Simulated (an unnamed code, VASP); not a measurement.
**Two plane-wave programs on InAs**

File INCAR:

```
  PREC = Accurate
  ENCUT = 400
  EDIFF = 1E-6
  ISMEAR = 0
  SIGMA = 0.01
  LREAL = F
  LASPH = T
  NELM = 120
  ALGO = Normal
  ISIF = 2
  LWAVE = F
  LCHARG = F
  LDIPOL = T
  IDIPOL = 3
  DIPOL = 0.5 0.5 0.500
  GGA = PE
  IVDW = 12
  NBANDS = 16
  GGA_COMPAT = F
  NELMDL = -8
```

File KPOINTS:

```
regular mesh
0
Gamma
  9 9 1
```

The input POSCAR:

```
InAs
1.0
    4.3420000000      0.0000000000      0.0000000000
   -2.1710000000      3.7602823032      0.0000000000
    0.0000000000      0.0000000000     28.0000000000
In As
1 1
Direct
    0.3333333333      0.6666666667      0.5051250000
    0.6666666667      0.3333333333      0.4948750000
```

Input for the unnamed code:

```yaml
crystal:
  lattice:
    - [4.342, 0.0, 0.0]
    - [-2.171, 3.7602823032, 0.0]
    - [0.0, 0.0, 28.0]
  atoms:
    - { symbol: In, position: [0.3333333333, 0.6666666667, 0.505125] }
    - { symbol: As, position: [0.6666666667, 0.3333333333, 0.494875] }
  periodic: [true, true, false]
basis:
  ecutwfc: 420
kpoints:
  mp_grid: { grid: [9, 9, 1] }
hamiltonian:
  xc: pbe
  pseudopotentials: { kind: paw, paw: { folder: soft_1 } }
  dispersion: d3bj
scf:
  occupations: { method: gaussian, width: 0.01 }
output:
  forces: true
  stress: true
  eigenvalues: true
```

Alike in both runs: task single point; functional PBE; dispersion D3(BJ); k mesh 9 × 9 × 1; occupations gaussian, width 0.01 eV; no spin polarisation.

|  | VASP | unnamed code |
| --- | --- | --- |
| version | VASP 6.6.1 | unnamed code |
| potentials or method | VASP PAW PBE potentials, release 64 (In_d, As), cutoff 400 eV | scalar-relativistic, plane waves, PAW |
| valence electrons in the cell | 18 | 28 |

|  | VASP | unnamed code | unnamed code less VASP |
| --- | --- | --- | --- |
| gap on the k mesh at the Fermi level (eV) | 0.01 | 0.01 | +0.002 |
| least direct gap on the mesh (eV) | 0.51 | 0.52 | +0.004 |
| rms of the force components (eV/Å) | 0.212 | 0.216 | +0.0037 |

Atom by atom the forces differ by 0.004 eV/Å (rms over components). VASP's potentials hold 18 valence electrons a cell and the unnamed code's 28, so a difference there can come from the potentials and not from the codes.

Cost of the runs:

- unnamed code: 13 s of wall time on 1 thread of an Intel Xeon Platinum 8488C (Sapphire Rapids), started by `dft run input.yaml --threads 1 --pin off --max-ram 3072MiB --backend cpu --events-out ev --progress --plain --runs-dir out`.

Each run was timed once on a host shared with other jobs, which can slow it. A run may also have computed things that aren't shown. The unnamed code was a development build. These times show the scale of the cost.
